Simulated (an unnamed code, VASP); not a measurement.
# Two plane-wave programs on Cd7S

```
CELL_PARAMETERS angstrom
3.18255 0.00000 0.00000
-1.59128 2.75617 0.00000
0.00000 0.00000 20.96919
ATOMIC_POSITIONS crystal
Cd 0.66667 0.33333 0.89976
Cd 0.33333 0.66667 0.10024
Cd 0.33333 0.66667 0.77395
Cd 0.66667 0.33333 0.63989
Cd 0.66667 0.33333 0.22605
Cd 0.33333 0.66667 0.36011
Cd 0.00000 0.00000 0.50000
S 0.00000 0.00000 0.00000
```

Alike in both runs: task relaxation of cell and atoms; functional PBE; k mesh 12 × 12 × 2; occupations gaussian, width 0.1 eV; no spin polarisation.

```csv
,VASP,unnamed code
version,VASP 6.6.1,unnamed code
potentials or method,"VASP PAW PBE potentials, release 64 (Cd, S)","scalar-relativistic, plane waves, PAW"
plane-wave cutoff (eV),600,420
valence electrons in the cell,90,146
```

VASP gave:

* gap on the k mesh at the Fermi level, each at its own relaxed structure (eV): none
* relaxed volume (Å³/atom): 24.07
* relaxed length of the cell vector where the two differ most in proportion (Å): 16.982

Problem. Which values does the unnamed code return?

Solution. gap on the k mesh at the Fermi level, each at its own relaxed structure (eV): none; relaxed volume (Å³/atom): 23.96; relaxed length of the cell vector where the two differ most in proportion (Å): 16.952.

A gap of «none» marks a metal or a gap that the smearing closes. VASP's potentials hold 90 valence electrons a cell and the unnamed code's 146, so a difference there can come from the potentials and not from the codes.

Cost of the runs:

- unnamed code: 14 min of wall time on 1 thread of an AMD EPYC (Zen 3), started by `dft run input.yaml --threads 1 --pin off --max-ram 2560MiB --backend cpu --events-out ev --progress --plain --runs-dir out`.

Each time is that of a single run on a host shared with other jobs, which can slow it. The unnamed code's time covers its whole relaxation, of 13 steps. The unnamed code was a development build.
